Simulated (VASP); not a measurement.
# Si2Ge (P6/mmm) in VASP: relaxation of cell and atoms with PBE

Aim: the relaxation of cell and atoms of Si2Ge with PBE.

Program: VASP 6.6.1. These are calculated values, not measurements. Logs are shortened: lines on timing, memory, paths and dates and some standing lists are left out, and cuts for length are marked.

## 1. The cell of the first run

Symmetry: P6/mmm, No. 191, hexagonal system. The conventional cell has a = 4.600 Å, b = 4.600 Å, c = 2.560 Å, α = 90.00°, β = 90.00°, γ = 120.00°. Si (site symmetry -6m2) has 5 Si at 2.56 to 2.66 Å and 6 Ge at 2.95 Å within 3.4 Å. Within 3.4 Å of Ge (site symmetry 6/mmm) lie 2 Ge at 2.56 Å and 12 Si at 2.95 Å.

## 2. Relaxation of cell and atoms, PBE

The input, INCAR:

```
SYSTEM = Si2Ge
ALGO     = Normal         ! electronic algorithm
EDIFF    = 1E-7           ! SCF threshold, eV
EDIFFG   = -0.08          ! ionic threshold
ENCUT    = 500            ! plane-wave cutoff, eV
GGA      = PE             ! functional
GGA_COMPAT= .FALSE.      
IBRION   = 2              ! ionic algorithm
ISIF     = 3              ! what is computed and relaxed
ISMEAR   = 0              ! smearing method
LASPH    = .TRUE.         ! aspherical terms in the spheres
LCHARG   = .FALSE.        ! write CHGCAR
LREAL    = .FALSE.        ! projectors in reciprocal space
LWAVE    = .FALSE.        ! write WAVECAR
NELM     = 120            ! most SCF steps
NELMIN   = 4            
NSW      = 36             ! ionic steps
PREC     = Accurate       ! precision mode
SIGMA    = 0.2            ! smearing width, eV
```

The input, KPOINTS:

```
k-points
0
G
  5 5 8
  0 0 0
```

The input, POSCAR:

```
Si2Ge
1.0
    4.6000000000      0.0000000000      0.0000000000
   -2.3000000000      3.9837168600      0.0000000000
    0.0000000000      0.0000000000      2.5600000000
Si Ge
2 1
Direct
    0.3333333300      0.6666666700      0.5000000000
    0.6666666700      0.3333333300      0.5000000000
    0.0000000000      0.0000000000      0.0000000000
```

Potentials or basis: VASP PAW PBE potentials, release 64 (Si, Ge_d).

Run with:

```sh
> cat potpaw_PBE.64/Si/POTCAR potpaw_PBE.64/Ge_d/POTCAR > POTCAR
> mpirun -np 1 vasp_std > vasp.out
```

OUTCAR:

```text
SYSTEM = Si2Ge
   EDIFF = 1E-7
   EDIFFG = -0.08
   ENCUT = 500
   GGA = PE
   IBRION = 2
   ISIF = 3
   ISMEAR = 0
   LASPH = .TRUE.
   LREAL = .FALSE.
   NELM = 120
   NELMIN = 4
   NSW = 36
   PREC = Accurate

 ion  position               nearest neighbor table
   1  0.333  0.667  0.500-   2 2.66   2 2.66   2 2.66   3 2.95   3 2.95   3 2.95   3 2.95   3 2.95
                             3 2.95
   2  0.667  0.333  0.500-   1 2.66   1 2.66   1 2.66   3 2.95   3 2.95   3 2.95   3 2.95   3 2.95
                             3 2.95
   3  0.000  0.000  0.000-   1 2.95   2 2.95   1 2.95   2 2.95   2 2.95   2 2.95   1 2.95   1 2.95
                             2 2.95   2 2.95   1 2.95   1 2.95

  LATTYP: Found a hexagonal cell.
 ALAT       =     4.6000000000
 C/A-ratio  =     0.5565217391

  Lattice vectors:

 A1 = (   4.6000000000,   0.0000000000,   0.0000000000)
 A2 = (  -2.3000000000,   3.9837168600,   0.0000000000)
 A3 = (   0.0000000000,   0.0000000000,   2.5600000000)

Analysis of symmetry for initial positions (statically):
=====================================================================
 Subroutine PRICEL returns:
 Original cell was already a primitive cell.

 Routine SETGRP: Setting up the symmetry group for a
 hexagonal supercell.

 Subroutine GETGRP returns: Found 24 space group operations
 (whereof 24 operations were pure point group operations)
 out of a pool of 24 trial point group operations.

The static configuration has the point symmetry D_6h.

Analysis of symmetry for dynamics (positions and initial velocities):
=====================================================================
 Subroutine PRICEL returns:
 Original cell was already a primitive cell.

 Routine SETGRP: Setting up the symmetry group for a
 hexagonal supercell.

 Subroutine GETGRP returns: Found 24 space group operations
 (whereof 24 operations were pure point group operations)
 out of a pool of 24 trial point group operations.

The dynamic configuration has the point symmetry D_6h.

 Subroutine INISYM returns: Found 24 space group operations
 (whereof 24 operations are pure point group operations),
 and found     1 'primitive' translations

----------------------------------------------------------------------------------------

                                     Primitive cell

  volume of cell :      46.9122

  direct lattice vectors                    reciprocal lattice vectors
     4.600000000  0.000000000  0.000000000     0.217391304  0.125510928  0.000000000
    -2.300000000  3.983716860  0.000000000     0.000000000  0.251021856  0.000000000
     0.000000000  0.000000000  2.560000000     0.000000000  0.000000000  0.390625000

  length of vectors
     4.600000000  4.600000002  2.560000000     0.251021856  0.251021856  0.390625000

  position of ions in fractional coordinates (direct lattice)
     0.333333330  0.666666670  0.500000000
     0.666666670  0.333333330  0.500000000
     0.000000000  0.000000000  0.000000000

  ion indices of the primitive-cell ions
   primitive index   ion index
                 1           1
                 2           2
                 3           3

----------------------------------------------------------------------------------------

 KPOINTS: k-points

Automatic generation of k-mesh.
 Grid dimensions read from file:
 generate k-points for:    5    5    8

 Generating k-lattice:

  Cartesian coordinates                     Fractional coordinates (reciprocal lattice)
     0.043478261  0.025102186  0.000000000     0.200000000  0.000000000  0.000000000
     0.000000000  0.050204371  0.000000000     0.000000000  0.200000000  0.000000000
     0.000000000  0.000000000  0.048828125     0.000000000  0.000000000  0.125000000

  Length of vectors
     0.050204371  0.050204371  0.048828125

  Shift w.r.t. Gamma in fractional coordinates (k-lattice)
     0.000000000  0.000000000  0.000000000

 Subroutine IBZKPT returns following result:
 ===========================================

 Found     25 irreducible k-points:

 Following reciprocal coordinates:
            Coordinates               Weight
  0.000000  0.000000  0.000000      1.000000
  0.200000 -0.000000  0.000000      6.000000
  0.400000 -0.000000  0.000000      6.000000
  0.200000  0.200000  0.000000      6.000000
  0.400000  0.200000  0.000000      6.000000
  0.000000  0.000000  0.125000      2.000000
[... 16 lines left out ...]
  0.400000 -0.000000  0.500000      6.000000
  0.200000  0.200000  0.500000      6.000000
   k-points           NKPTS =     25   k-points in BZ     NKDIM =     25   number of bands    NBANDS=     15
   number of dos      NEDOS =    301   number of ions     NIONS =      3
   total plane-waves  NPLWV =  25920
   dimension x,y,z NGX =    36 NGY =   36 NGZ =   20
   dimension x,y,z NGXF=    72 NGYF=   72 NGZF=   40
   ions per type =               2   1
   NGX,Y,Z   is equivalent  to a cutoff of  13.01, 13.01, 12.99 a.u.
   NGXF,Y,Z  is equivalent  to a cutoff of  26.02, 26.02, 25.98 a.u.
 SYSTEM =  Si2Ge
   PREC   = accura    normal or accurate (medium, high low for compatibility)
   ISTART =      0    job   : 0-new  1-cont  2-samecut
   ICHARG =      2    charge: 1-file 2-atom 10-const
   ISPIN  =      1    spin polarized calculation?
   LNONCOLLINEAR =      F non collinear calculations
   LSORBIT =      F    spin-orbit coupling
   LASPH  =      T    aspherical Exc in radial PAW
   ENCUT  =  500.0 eV  36.75 Ry    6.06 a.u.   8.39  8.39  4.67*2*pi/ulx,y,z
   NELM   =    120;   NELMIN=  4; NELMDL= -5     # of ELM steps
   EDIFF  = 0.1E-06   stopping-criterion for ELM
   LREAL  =      F    real-space projection
   EDIFFG = -.8E-01   stopping-criterion for IOM
   NSW    =     36    number of steps for IOM
   IBRION =      2    ionic relax: 0-MD 1-quasi-New 2-CG
   NFREE  =      1    steps in history (QN), initial steepest desc. (CG)
   ISIF   =      3    stress and relaxation
   ISYM   =      2    0-nonsym 1-usesym 2-fastsym
   POTIM  = 0.5000    time-step for ionic-motion
   TEBEG  =    0.0;   TEEND  =   0.0 temperature during run
   PSTRESS=    0.0 pullay stress
   NELECT =      22.0000    total number of electrons
   NUPDOWN=      -1.0000    fix difference up-down
   EMIN   =  10.00;   EMAX   =-10.00  energy-range for DOS
   EFERMI =   0.00;   METHOD = LEGACY
   ISMEAR =     0;   SIGMA  =   0.20  broadening in eV -4-tet -1-fermi 0-gaus
   EFERMI_NEDOS =   21; number of points for ismear=-14 and -15
   IALGO  =     38    algorithm
   IMIX   =      4    mixing-type and parameters
     AMIX     =   0.40;   BMIX     =  1.00
     AMIX_MAG =   1.60;   BMIX_MAG =  1.00
  volume/ion in A,a.u.               =      15.64       105.53
  Fermi-wavevector in a.u.,A,eV,Ry     =   1.271902  2.403546 22.010616  1.617735
  Thomas-Fermi vector in A             =   2.404810
   LORBIT       =      0    0 simple, 1 ext, 2 COOP (PROOUT), +10 PAW based schemes
   GGA     = PE    functional components
   LHFCALC =     F    Hartree Fock is set to
   AEXX    =    0.0000 exact exchange contribution
   IVDW    =     0    specifies the selected vdW correction
   LEPSILON=     F    determine dielectric tensor
   LRPA    =     F    only Hartree local field effects (RPA)
 conjugate gradient relaxation of ions
 non-spin polarized calculation
 Gauss-broadening in eV      SIGMA  =   0.20
  energy-cutoff  :      500.00
  volume of cell :       46.91
 maximum number of plane-waves:      1227
 NGX is ok and might be reduce to    36

--------------------------------------- Ionic step        1  -------------------------------------------

 number of electron      21.9999989 magnetization

 Free energy of the ion-electron system (eV)
  ---------------------------------------------------
  ext. energy  EPLUGINS =         0.00000000
  ---------------------------------------------------
  free energy    TOTEN  =       -13.81976062 eV

  energy without entropy =      -13.78909681  energy(sigma->0) =      -13.80442872

------------------------ aborting loop because EDIFF is reached ----------------------------------------

  FORCE on cell =-STRESS in cart. coord.  units (eV):
  Direction    XX          YY          ZZ          XY          YZ          ZX
  --------------------------------------------------------------------------------------
  -------------------------------------------------------------------------------------
  Total        0.1871440      0.1871440      3.4554149      0.0000000      0.0000000     -0.0000000
  in kB        6.3914627      6.3914627    118.0115531      0.0000000      0.0000000     -0.0000000
  external PRESSURE =      43.5981595 kB  Pullay stress =       0.0000000 kB
[... 244 lines left out ...]
  energy  without entropy=      -13.9230914362  energy(sigma->0) =      -13.93885152

--------------------------------------- Ionic step        8  -------------------------------------------

 number of electron      22.0000010 magnetization

 Free energy of the ion-electron system (eV)
  ---------------------------------------------------
  ext. energy  EPLUGINS =         0.00000000
  ---------------------------------------------------
  free energy    TOTEN  =       -13.95820320 eV

  energy without entropy =      -13.93067013  energy(sigma->0) =      -13.94443666

 E-fermi :   8.8477     XC(G=0): -11.2344

 val. band max:        8.8429212459   @ k =   0.0000   0.0000   0.5000
 cond. band min:       8.8836002600   @ k =   0.2000  -0.0000   0.0000
 fundamental gap:      0.0406790140
 Fermi energy:         8.8476536447

 k-point     1 :       0.0000    0.0000    0.0000
  band No.  band energies     occupation
      1     -16.1958      2.00000
      2     -16.1154      2.00000
      3     -16.1154      2.00000
      4     -16.0833      2.00000
      5     -16.0833      2.00000
      6      -5.1450      2.00000
      7       3.4964      2.00000
      8       4.4082      2.00000
      9       5.0507      2.00000
     10       5.0507      2.00000
     11       5.1240      2.00000
     12       5.1240      2.00000
     13      12.0459      0.00000
     14      14.5882      0.00000
     15      19.0399      0.00000
[... 397 lines left out ...]
 k-point    24 :       0.2000    0.2000    0.5000
  band No.  band energies     occupation
      1     -16.1455      2.00000
      2     -16.1444      2.00000
      3     -16.1070      2.00000
      4     -16.1057      2.00000
      5     -16.0378      2.00000
      6       0.2540      2.00000
      7       0.9359      2.00000
      8       3.8878      2.00000
      9       4.4117      2.00000
     10       4.6557      2.00000
     11       5.6677      2.00000
     12       8.9322      0.54992
     13      10.4188      0.00000
     14      10.6978      0.00000
     15      11.6199      0.00000

 [... further k-points ...]

------------------------ aborting loop because EDIFF is reached ----------------------------------------

  FORCE on cell =-STRESS in cart. coord.  units (eV):
  Direction    XX          YY          ZZ          XY          YZ          ZX
  --------------------------------------------------------------------------------------
  -------------------------------------------------------------------------------------
  Total        0.1716636      0.1716636     -0.0753306      0.0000000      0.0000000     -0.0000000
  in kB        5.7266448      5.7266448     -2.5130072      0.0000000      0.0000000     -0.0000000
  external PRESSURE =       2.9800941 kB  Pullay stress =       0.0000000 kB
[... 18 lines left out ...]
  FREE ENERGIE OF THE ION-ELECTRON SYSTEM (eV)
  ---------------------------------------------------
  free  energy   TOTEN  =       -13.9582032032 eV

  energy  without entropy=      -13.9306701259  energy(sigma->0) =      -13.94443666

 reached required accuracy - stopping structural energy minimisation
```

Run time: 1.7 min. Hardware: 1 thread of Intel Xeon 8481C, shared host; peak memory 0.17 GiB.

Results:

```
Free energy                           : -13.9582 eV
Relaxed volume                        : 16.01 Å³/atom
Relaxed cell                          : a = 4.443 Å, b = 4.443 Å, c = 2.809 Å, α = 90.00°, β = 90.00°, γ = 120.00°
Space group after relaxing (to 0.1 Å) : P6/mmm (No. 191)
Energy gained by relaxing             : 46.1 meV/atom
Ionic steps                           : 8
Pressure after relaxing               : 0.3 GPa
Band gap on the k mesh                : zero (bands 11 and 12 overlap by 6.21 eV)
```

The path:
| step | energy change (eV) | largest force (eV/Å) | pressure (GPa) | volume (Å³) |
| --- | --- | --- | --- | --- |
| 1 | 0.0000 | 0.0000 | 4.36 | 46.91 |
| 2 | -0.0854 | 0.0000 | -2.10 | 49.82 |
| 3 | -0.0854 | 0.0000 | -1.96 | 49.76 |
| 4 | -0.1163 | 0.0000 | -0.87 | 48.77 |
| 5 | -0.0889 | 0.0000 | 5.17 | 45.77 |
| 6 | -0.1347 | 0.0000 | 0.93 | 47.65 |
| 7 | -0.1349 | 0.0000 | 1.10 | 47.55 |
| 8 | -0.1384 | 0.0000 | 0.30 | 48.03 |

Final structure:
```
Si Ge
1.0
     4.44302    0.00000    0.00000
    -2.22151    3.84777    0.00000
     0.00000    0.00000    2.80932
Si Ge
2 1
Cartesian
  0.0000 2.5652 1.4047
  2.2215 1.2826 1.4047
  4.4430 0.0000 0.0000
```

The gap in the log of VASP goes by the Fermi energy; the results here count the filled bands.